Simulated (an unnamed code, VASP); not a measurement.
## One calculation of Ta3Ru, two programs

```
Ta Ru
1.0
     0.00000    3.19459    3.19459
     3.19459    0.00000    3.19459
     3.19459    3.19459    0.00000
Ta Ru
3 1
Direct
  0.25000 0.25000 0.25000
  0.75000 0.75000 0.75000
  0.50000 0.50000 0.50000
  0.00000 0.00000 0.00000
```

Alike in both runs: task single point; functional LDA; k mesh 12 × 12 × 12; occupations fermi-dirac, width 0.15 eV; no spin polarisation.

|  | VASP | unnamed code |
| --- | --- | --- |
| version | VASP 6.6.1 | unnamed code |
| potentials or method | VASP PAW LDA potentials, release 64 (Ta_pv, Ru_pv) | scalar-relativistic, plane waves, PAW |
| plane-wave cutoff (eV) | 520 | 420 |
| valence electrons in the cell | 47 | 55 |

```tsv
	VASP	unnamed code	unnamed code less VASP
gap on the k mesh at the Fermi level (eV)	none	none	-
pressure (GPa)	-3.9	-4.8	-0.93
```

LDA's correlation is that of Perdew and Zunger in VASP and of Perdew and Wang (1992) in the unnamed code. A gap of «none» marks a metal or a gap that the smearing closes. VASP's potentials hold 47 valence electrons a cell and the unnamed code's 55, so a difference there can come from the potentials and not from the codes.

Neither program's run includes spin-orbit coupling.

Time and hardware:

- unnamed code: 2.9 s of wall time on 2 threads of an Arm Neoverse V2, started by `dft run input.yaml --threads 2 --pin off --max-ram 6144MiB --backend cpu --events-out ev --progress --plain --runs-dir out`.

Each run was timed once on a host shared with other jobs, which can slow it. A run may also have computed things that aren't shown. The unnamed code was a development build.
